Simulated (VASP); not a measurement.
Hf7BO16 (a cell with a defect), 24 atoms in the cell. The cell holds a defect, 24 atoms: a = 7.471 Å, b = 6.784 Å, c = 7.336 Å, α = 63.75°, β = 65.72°, γ = 61.72°. 

- Program: VASP 6.6.1
- Task: single point
- Functional: LDA
- Potentials or basis: VASP PAW LDA potentials, release 64 (Hf_pv, B, O)
- Cutoff: 520 eV
- k mesh: 1 × 1 × 1, shifted
- Occupations: fermi-dirac, width 0.01 eV
- Spin: no spin polarisation
- Dipole correction: no
- Charge: 1
- Further INCAR settings: ALGO = Normal; EDIFF = 1e-06; NBANDS = 102; NELECT = 168.0

Potentials or basis: VASP PAW LDA potentials, release 64 (Hf_pv, B, O).

Launch:

```bash
$ cat potpaw_LDA.64/Hf_pv/POTCAR potpaw_LDA.64/B/POTCAR potpaw_LDA.64/O/POTCAR > POTCAR
$ mpirun -np 1 vasp_std > vasp.out
```

Hardware: 1 thread of Intel Xeon 8481C (shared host).

Task: How long does it take, and how much memory?

Result: Run time: 3.9 min on 1 thread of Intel Xeon 8481C, with other jobs on the host, peak memory 0.33 GiB. Counts: scf iterations 23, k points 2.
